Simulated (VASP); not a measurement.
Input of a VASP 6.6.1 run:

The input INCAR:

```
SYSTEM = Tl2Te
ALGO = Normal
EDIFF = 1E-6
ENCUT = 500
GGA_COMPAT = .FALSE.
ISIF = 2
ISMEAR = 0
LASPH = .TRUE.
LCHARG = .TRUE.
LELF = .TRUE.
LREAL = .FALSE.
LVHAR = .TRUE.
LWAVE = .FALSE.
NBANDS = 23
NELM = 120
PREC = Accurate
SIGMA = 0.05
```

KPOINTS

```
k-points
0
G
  4 4 4
  0 0 0
```

Contents of POSCAR:

```
Tl2Te
1.0
    0.0000000000      4.0288898095      4.0288898095
    4.0288898095      0.0000000000      4.0288898095
    4.0288898095      4.0288898095      0.0000000000
Te Tl
1 2
Direct
    0.0000000000      0.0000000000      0.0000000000
    0.2500000000      0.2500000000      0.2500000000
    0.7500000000      0.7500000000      0.7500000000
```

Potentials or basis: VASP PAW LDA potentials, release 64 (Te, Tl_d).

Command:

```sh
$ cat potpaw_LDA.64/Te/POTCAR potpaw_LDA.64/Tl_d/POTCAR > POTCAR
$ mpirun -np 1 vasp_std > vasp.out
```

(1) Estimate the band gap on the k mesh.

(2) Estimate the pressure.

## Answers

(1) 0.49 eV.

(2) -3.3 GPa.

Caveat: the cell stands under tension; spin-orbit coupling is left out, which moves the levels of the heavy elements.

Timing: the LDA single point behind this (3 atoms in its input) took 23 s of wall time on one MPI rank of Intel Xeon (Emerald Rapids). The host was shared with other jobs.
